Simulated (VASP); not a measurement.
# CuI (F-43m) in VASP: G0W0 quasiparticle levels with PBE

Aim: the G0W0 quasiparticle levels of CuI with PBE.

Program: VASP 6.6.1. These are calculated values, not measurements. Logs are shortened: lines on timing, memory, paths and dates and some standing lists are left out, and cuts for length are marked.

### 1 The cell of the first run

Symmetry: F-43m, No. 216, cubic system. The conventional cell has a = 6.024 Å, b = 6.024 Å, c = 6.024 Å, α = 90.00°, β = 90.00°, γ = 90.00°. Within 3.4 Å of Cu (site symmetry -43m) lie 4 I at 2.61 Å. I (site symmetry -43m) has 4 Cu at 2.61 Å within 3.4 Å.

### 2 G0W0 quasiparticle levels, PBE

The input, POSCAR:

```
CuI
1.0
    0.0000000000      3.0120429050      3.0120429050
    3.0120429050      0.0000000000      3.0120429050
    3.0120429050      3.0120429050      0.0000000000
Cu I
1 1
Direct
    0.2500000000      0.2500000000      0.2500000000
    0.0000000000      0.0000000000      0.0000000000
```

The input, INCAR.step1:

```
ALGO     = Normal         # electronic algorithm
EDIFF    = 1E-8           # SCF threshold, eV
ENCUT    = 500            # plane-wave cutoff, eV
GGA      = PE             # functional
ISMEAR   = 0              # smearing method
LASPH    = T              # aspherical terms in the spheres
LCHARG   = F              # write CHGCAR
LREAL    = F              # projectors in reciprocal space
LWAVE    = T              # write WAVECAR
NELM     = 60             # most SCF steps
PREC     = Accurate       # precision mode
SIGMA    = 0.01           # smearing width, eV
```

The input, INCAR.step2:

```
ALGO     = Exact          # electronic algorithm
EDIFF    = 1E-8           # SCF threshold, eV
ENCUT    = 500            # plane-wave cutoff, eV
GGA      = PE             # functional
ISMEAR   = 0              # smearing method
ISTART   = 1            
LASPH    = T              # aspherical terms in the spheres
LCHARG   = F              # write CHGCAR
LOPTICS  = T              # frequency-dependent dielectric function
LREAL    = F              # projectors in reciprocal space
LWAVE    = T              # write WAVECAR
NBANDS   = 81             # bands
NELM     = 1              # most SCF steps
PREC     = Accurate       # precision mode
SIGMA    = 0.01           # smearing width, eV
```

The input, INCAR.step3:

```
ALGO     = EVGW0          # electronic algorithm
EDIFF    = 1E-8           # SCF threshold, eV
ENCUT    = 500            # plane-wave cutoff, eV
ENCUTGW  = 150.0          # cutoff of the response function
GGA      = PE             # functional
ISMEAR   = 0              # smearing method
ISTART   = 1            
LASPH    = T              # aspherical terms in the spheres
LCHARG   = F              # write CHGCAR
LREAL    = F              # projectors in reciprocal space
LWAVE    = F              # write WAVECAR
NBANDS   = 81             # bands
NBANDSGW = 17           
NELMGW   = 1            
NOMEGA   = 96             # frequency points
OMEGAMAX = 20           
PREC     = Accurate       # precision mode
PRECFOCK = Fast         
SIGMA    = 0.01           # smearing width, eV
```

The input, KPOINTS:

```
k-points
0
Gamma
  4 4 4
```

Potentials or basis: VASP PAW PBE potentials, release 64 (Cu_GW, I_GW).

Started as:

```sh
> cat potpaw_PBE.64/Cu_GW/POTCAR potpaw_PBE.64/I_GW/POTCAR > POTCAR
> cp INCAR.step1 INCAR
> mpirun -np 1 vasp_std > vasp.out
> cp INCAR.step2 INCAR
> mpirun -np 1 vasp_std > vasp.out
> cp INCAR.step3 INCAR
> mpirun -np 1 vasp_std > vasp.out
```

OUTCAR:

```text
EDIFF = 1E-8
   ENCUT = 500
   ENCUTGW = 150.0
   GGA = PE
   ISMEAR = 0
   ISTART = 1
   LASPH = T
   LREAL = F
   NELMGW = 1
   PREC = Accurate
   PRECFOCK = Fast

 ion  position               nearest neighbor table
   1  0.250  0.250  0.250-   2 2.61   2 2.61   2 2.61   2 2.61
   2  0.000  0.000  0.000-   1 2.61   1 2.61   1 2.61   1 2.61

  LATTYP: Found a face centered cubic cell.
 ALAT       =     6.0240858100

  Lattice vectors:

 A1 = (   0.0000000000,   3.0120429050,   3.0120429050)
 A2 = (   3.0120429050,   0.0000000000,   3.0120429050)
 A3 = (   3.0120429050,   3.0120429050,   0.0000000000)

Analysis of symmetry for initial positions (statically):
=====================================================================
 Subroutine PRICEL returns:
 Original cell was already a primitive cell.

 Routine SETGRP: Setting up the symmetry group for a
 face centered cubic supercell.

 Subroutine GETGRP returns: Found 24 space group operations
 (whereof 24 operations were pure point group operations)
 out of a pool of 48 trial point group operations.

The static configuration has the point symmetry T_d .

Analysis of symmetry for dynamics (positions and initial velocities):
=====================================================================
 Subroutine PRICEL returns:
 Original cell was already a primitive cell.

 Routine SETGRP: Setting up the symmetry group for a
 face centered cubic supercell.

 Subroutine GETGRP returns: Found 24 space group operations
 (whereof 24 operations were pure point group operations)
 out of a pool of 48 trial point group operations.

The dynamic configuration has the point symmetry T_d .

 Subroutine INISYM returns: Found 24 space group operations
 (whereof 24 operations are pure point group operations),
 and found     1 'primitive' translations

----------------------------------------------------------------------------------------

                                     Primitive cell

  volume of cell :      54.6529

  direct lattice vectors                    reciprocal lattice vectors
     0.000000000  3.012042905  3.012042905    -0.166000291  0.166000291  0.166000291
[... 44 lines left out ...]
  0.250000  0.000000  0.000000      8.000000
  0.500000  0.000000  0.000000      4.000000
  0.250000  0.250000  0.000000      6.000000
  0.500000  0.250000  0.000000     24.000000
 -0.250000  0.250000  0.000000     12.000000
  0.500000  0.500000  0.000000      3.000000
 -0.250000  0.500000  0.250000      6.000000
   k-points           NKPTS =      8   k-points in BZ     NKDIM =     64   number of bands    NBANDS=     81
   number of dos      NEDOS =    301   number of ions     NIONS =      2
   total plane-waves  NPLWV =  32768
   dimension x,y,z NGX =    32 NGY =   32 NGZ =   32
   dimension x,y,z NGXF=    64 NGYF=   64 NGZF=   64
   ions per type =               1   1
   NGX,Y,Z   is equivalent  to a cutoff of  12.49, 12.49, 12.49 a.u.
   NGXF,Y,Z  is equivalent  to a cutoff of  24.98, 24.98, 24.98 a.u.
 SYSTEM =  unknown system
   PREC   = accura    normal or accurate (medium, high low for compatibility)
   ISTART =      1    job   : 0-new  1-cont  2-samecut
   ICHARG =      0    charge: 1-file 2-atom 10-const
   ISPIN  =      1    spin polarized calculation?
   LNONCOLLINEAR =      F non collinear calculations
   LSORBIT =      F    spin-orbit coupling
   LASPH  =      T    aspherical Exc in radial PAW
   ENCUT  =  500.0 eV  36.75 Ry    6.06 a.u.   7.77  7.77  7.77*2*pi/ulx,y,z
   NELM   =     60;   NELMIN=  2; NELMDL=  0     # of ELM steps
   EDIFF  = 0.1E-07   stopping-criterion for ELM
   LREAL  =      F    real-space projection
   EDIFFG = 0.1E-06   stopping-criterion for IOM
   NSW    =      0    number of steps for IOM
   IBRION =     -1    ionic relax: 0-MD 1-quasi-New 2-CG
   NFREE  =      0    steps in history (QN), initial steepest desc. (CG)
   ISIF   =      0    stress and relaxation
   ISYM   =      3    0-nonsym 1-usesym 2-fastsym
   POTIM  = 0.5000    time-step for ionic-motion
   TEBEG  =    0.0;   TEEND  =   0.0 temperature during run
   PSTRESS=    0.0 pullay stress
   NELECT =      18.0000    total number of electrons
   NUPDOWN=      -1.0000    fix difference up-down
   EMIN   =  10.00;   EMAX   =-10.00  energy-range for DOS
   EFERMI =   0.00;   METHOD = LEGACY
   ISMEAR =     0;   SIGMA  =   0.01  broadening in eV -4-tet -1-fermi 0-gaus
   EFERMI_NEDOS =   21; number of points for ismear=-14 and -15
   IALGO  =     38    algorithm
   IMIX   =      4    mixing-type and parameters
     AMIX     =   0.40;   BMIX     =  1.00
     AMIX_MAG =   1.60;   BMIX_MAG =  1.00
  volume/ion in A,a.u.               =      27.33       184.41
  Fermi-wavevector in a.u.,A,eV,Ry     =   1.130562  2.136453 17.390575  1.278171
  Thomas-Fermi vector in A             =   2.267259
   LORBIT       =      0    0 simple, 1 ext, 2 COOP (PROOUT), +10 PAW based schemes
   GGA     = PE    functional components
   LHFCALC =     T    Hartree Fock is set to
   PRECFOCK=fast      Normal, Fast or Accurate (Low or Medium for compatibility)
   ENCUT4O =  -1.0   cutoff for four orbital integrals eV
   NKREDX  =     1    reduce k-point grid by
   NKREDY  =     1    reduce k-point grid by
   NKREDZ  =     1    reduce k-point grid by
   AEXX    =    1.0000 exact exchange contribution
   HFSCREEN=    0.0000 screening length (either q_TF or 0.3 A-1)
   HFSCREENC=   0.0000 screening length for correlation (either q_TF or 0.3 A-1)
   ENCUTFOCK=  -1.0 apply spherical cutoff to Coloumb kernel
   IVDW    =     0    specifies the selected vdW correction
   LEPSILON=     F    determine dielectric tensor
   LRPA    =     F    only Hartree local field effects (RPA)
   LRPAFORCE           =     F    calculate RPA forces
   ENCUTGW             = 150.0    cutoff for response function in eV
   ENCUTGWSOFT         = 120.0    soft cutoff for Coulomb kernel in GW response function in eV
   ENCUTLF             =  -1.0    cutoff for local field effects
   NELMGW              =     1    number of iterations in solving QP/BSE equation
   NELMHF              =     1    number of iterations in the inner HF iteration
   NKREDLFX            =     1    NKREDLFY  =   1   NKREDLFZ  =   1
 non-spin polarized calculation
 Gauss-broadening in eV      SIGMA  =   0.01
  energy-cutoff  :      500.00
  volume of cell :       54.65
 maximum number of plane-waves:      1411
  NGX = 18; NGY = 18; NGZ = 18
   NGX = 15   NGY = 15   NGZ = 15
 maximum number of plane-waves:       259
 NGX is ok and might be reduce to    18

 QP shifts <psi_nk| G(iteration)W_0 |psi_nk>: iteration 1
 for sc-GW calculations column KS-energies equals QP-energies in previous step
 and V_xc(KS)=  KS-energies - (<T + V_ion + V_H > + <T+V_H+V_ion>^1  + <V_x>^1)

 k-point   1 :       0.0000    0.0000    0.0000
  band No.  KS-energies  QP-energies   sigma(KS)   V_xc(KS)     V^pw_x(r,r')   Z            occupation Imag(sigma)

      1      -9.9415     -10.4009     -12.6503     -11.9593     -19.0596       0.6650       2.0000       1.1504
      2       0.4444      -0.0928     -15.2144     -14.3945     -20.7742       0.6552       2.0000       0.2359
      3       0.4444      -0.0928     -15.2144     -14.3945     -20.7742       0.6552       2.0000       0.2359
      4       0.4444      -0.0928     -15.2144     -14.3945     -20.7742       0.6552       2.0000       0.2359
      5       2.2447       1.7520     -19.6584     -18.8725     -28.3454       0.6269       2.0000       0.2929
      6       2.2447       1.7520     -19.6584     -18.8725     -28.3454       0.6269       2.0000       0.2929
[... 143 lines left out ...]
      3      -0.4594      -1.1591     -12.4284     -11.4217     -15.9853       0.6951       2.0000       0.1777
      4       0.2491      -0.4374     -12.5561     -11.5973     -15.5074       0.7160       2.0000       0.1283
      5       2.1813       1.7096     -19.5692     -18.8134     -28.3076       0.6241       2.0000       0.2971
      6       2.1897       1.6632     -18.1238     -17.2979     -26.0292       0.6375       2.0000       0.2700
[... 9 lines left out ...]
     16      16.2780      16.5357      -8.6376      -8.9858      -3.4643       0.7403       0.0000      -0.4246
     17      16.7430      17.3309      -9.1860      -9.9769      -3.8127       0.7434       0.0000      -0.4581
```

OUTCAR.step1:

```text
EDIFF = 1E-8
   ENCUT = 500
   GGA = PE
   ISMEAR = 0
   LASPH = T
[... 329 lines left out ...]
 -----------------------------------------------------------------------------------
      1.50602      1.50602      1.50602        -0.000000     -0.000000     -0.000000
      0.00000      0.00000      0.00000         0.000000      0.000000      0.000000
 -----------------------------------------------------------------------------------
    total drift:                                0.000001      0.000001      0.000001

  FREE ENERGIE OF THE ION-ELECTRON SYSTEM (eV)
  ---------------------------------------------------
  free  energy   TOTEN  =        -5.5381624953 eV

  energy  without entropy=       -5.5381624953  energy(sigma->0) =       -5.53816250
```

Run time: 2.2 min. Hardware: 1 thread of Intel Xeon 6975P-C (Granite Rapids), shared host; peak memory 0.6 GiB.

Results:

| Property | Result |
| --- | --- |
| Quasiparticle gap | 2.16 eV |
| Least direct quasiparticle gap | 2.16 eV |
| Band gap of the starting levels on the mesh | 1.16 eV |
| Least direct gap of the starting levels on the mesh | 1.16 eV |

Caveat: the k points lie up to 0.45 Å⁻¹ apart; bands, screening cutoff and mesh are small and nothing is extrapolated, so the quasiparticle values aren't converged; spin-orbit coupling is left out, which moves the levels of the heavy elements.
